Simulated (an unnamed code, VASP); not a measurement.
## Two plane-wave programs on MgSe

```xyz
2
Lattice="3.4541 0.0000 0.0000 0.0000 3.4541 0.0000 0.0000 0.0000 3.4541" Properties=species:S:1:pos:R:3 pbc="T T T"
Mg    0.0000    0.0000    0.0000
Se    1.7270    1.7270    1.7270
```

Change from the starting cell: species swapped into the TmZn type (Pm-3m, No. 221).

Alike in both runs: functional PBE; k mesh 4 × 4 × 4; occupations gaussian, width 0.15 eV; no spin polarisation.

The unnamed code relaxed the structure, and its values are those at the end. VASP's run is a single point on that final structure, the one shown.

```csv
,VASP,unnamed code
version,VASP 6.6.1,unnamed code
potentials or method,"VASP PAW PBE potentials, release 64 (Mg, Se), cutoff 600 eV","scalar-relativistic, plane waves, PAW"
valence electrons in the cell,8,26
```

VASP gave:

| Property | Result |
| --- | --- |
| gap on the k mesh at the Fermi level (eV) | none |
| pressure (GPa) | -0.1 |

Q: What did the unnamed code give for the same quantities?

A: gap on the k mesh at the Fermi level (eV): none; pressure (GPa): 0.0.

A gap of «none» marks a metal or a gap that the smearing closes. The functional is the same, so the differences come from potentials, cutoffs and numerics. VASP's potentials hold 8 valence electrons a cell and the unnamed code's 26, so a difference there can come from the potentials and not from the codes.

The k mesh is coarse, so the values compare programs but aren't converged.

Cost of the runs:

- unnamed code: 1.9 s of wall time on 1 thread of an AMD EPYC 9R45 (Zen 5), started by `dft run input.yaml --threads 1 --pin off --max-ram 2560MiB --backend cpu --events-out ev --progress --plain --runs-dir out`.

Each time is that of a single run on a host shared with other jobs, which can slow it. The unnamed code's time covers its whole relaxation, of 5 steps. The unnamed code was a development build. These times show the scale of the cost.
